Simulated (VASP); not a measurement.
**SiO2: single point with LDA**

Crystal: SiO2.

```
Si O
1.0
    -2.58891    4.69049    4.39233
     2.58891   -4.69049    4.39233
     2.65305    4.72590   -4.39233
Si O
4 8
Direct
  0.92756 0.84410 0.08345
  0.73935 0.15590 0.58345
  0.07244 0.15590 0.91655
  0.26065 0.84410 0.41655
  0.12784 0.87784 0.25000
  0.87216 0.12216 0.75000
  0.79029 0.50000 0.79029
  0.20971 0.00000 0.70971
  0.20971 0.50000 0.20971
  0.79029 0.00000 0.29029
  0.00000 0.00000 0.00000
  0.50000 0.00000 0.50000
```

This cell differs from its parent crystal: biaxial strain in the a-b plane: -1.0 %.

```
Program             : VASP 6.6.1
Task                : single point
Functional          : LDA
Potentials or basis : VASP PAW LDA potentials, release 64 (Si, O)
Cutoff              : 520 eV
k mesh              : 6 × 6 × 6
Occupations         : gaussian, width 0.02 eV
Spin                : no spin polarisation
```

| Quantity | Value |
| --- | --- |
| Pressure | 2.5 GPa |
| Largest force | 0.391 eV/Å |
| Band gap on the k mesh | 5.45 eV |

Forces on the atoms (eV/Å):
```
Si  -0.166 -0.087 -0.343
Si  -0.166 -0.087  0.343
Si   0.166  0.087  0.343
Si   0.166  0.087 -0.343
O    0.000  0.000  0.116
O    0.000  0.000 -0.116
O    0.229 -0.076  0.151
O   -0.229  0.076  0.151
O   -0.229  0.076 -0.151
O    0.229 -0.076 -0.151
O    0.000  0.000  0.000
O    0.000  0.000  0.000
```

Stress tensor (GPa, compression positive):
```
 1.03 -0.61  0.00
-0.61  3.09  0.00
 0.00  0.00  3.24
```

Levels at points of the mesh, in eV from the valence-band top:
```
           k point  band 28  band 29  band 30  band 31  band 32  band 33  band 34  band 35  band 36  band 37
(0.00, 0.00, 0.00)    -1.33    -1.09    -0.77    -0.45     0.00     5.45     8.36     8.87     8.89     9.16
(0.50, 0.00, 0.00)    -1.26    -0.59    -0.58    -0.33    -0.16     6.44     6.93     8.56     9.08     9.10
(0.00, 0.50, 0.00)    -1.45    -0.91    -0.86    -0.79    -0.23     7.71     7.74     8.36     8.60     9.23
(0.50, 0.50, 0.00)    -1.54    -1.00    -1.00    -0.43    -0.43     7.65     7.65     8.92     8.92     9.27
(0.00, 0.00, 0.50)    -1.54    -1.00    -1.00    -0.44    -0.44     7.63     7.63     8.94     8.94     9.25
(0.50, 0.50, 0.50)    -1.42    -0.62    -0.27    -0.24    -0.02     7.37     7.54     7.76     7.85     8.70
```

It took 8.9 min on 1 thread of Intel(R) Xeon(R) 6975P-C (Granite Rapids), on a shared host, peak memory 0.6 GiB.

Caveat: the cell differs from its parent crystal (biaxial strain in the a-b plane: -1.0 %). A k mesh can miss the band edges.
